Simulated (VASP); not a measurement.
Write the native input for VASP 6.6.1 that does the following.

```yaml
Task: relaxation of shape and atoms at fixed volume
Functional: PBEsol
Potentials_or_basis: VASP PAW PBE potentials, release 64 (Pb_d)
Cutoff: 600 eV
k_mesh: 15 × 15 × 8
Occupations: gaussian, width 0.1 eV
Spin: no spin polarisation
Dipole_correction: no
Further_INCAR_settings: ALGO = Fast; EDIFF = 1e-06; IBRION = 2; EDIFFG = -0.01; NSW = 50; ISIF = 4
```

The structure of Pb lies in POSCAR:

```
Pb
1.0
    3.4370905117      0.0000000000      0.0000000000
   -1.7185452558      2.9766076982      0.0000000000
    0.0000000000      0.0000000000      5.6693605392
Pb
2
Direct
    0.3333333333      0.6666666667      0.2500000000
    0.6666666667      0.3333333333      0.7500000000
```

This isn't the form of Pb at room conditions, which is fcc.

The input as run:

INCAR

```
SYSTEM = Pb
ALGO = Fast
EDIFF = 1E-6
EDIFFG = -0.01
ENCUT = 600
GGA = PS
IBRION = 2
ISIF = 4
ISMEAR = 0
LASPH = .TRUE.
LCHARG = .FALSE.
LREAL = .FALSE.
LWAVE = .FALSE.
NELM = 100
NSW = 50
PREC = Accurate
SIGMA = 0.1
```

KPOINTS

```
k-points
0
G
  15 15 8
  0 0 0
```

Potentials or basis: VASP PAW PBE potentials, release 64 (Pb_d).

Run with:

```bash
$ cat potpaw_PBE.64/Pb_d/POTCAR > POTCAR
$ mpirun -np 1 vasp_std > vasp.out
```

It gave:

The pressure after relaxing is 1.6 GPa and the band gap on the k mesh is zero (bands 14 and 15 overlap by 8.16 eV).

Caveat: the PAW data sets were made with another functional, which shifts forces and pressure a little; spin-orbit coupling is left out, which moves the levels of the heavy elements.

Wall time 2.4 min on 1 thread of Intel(R) Xeon(R) Platinum 8488C (Sapphire Rapids) (shared host), peak memory 0.28 GiB.
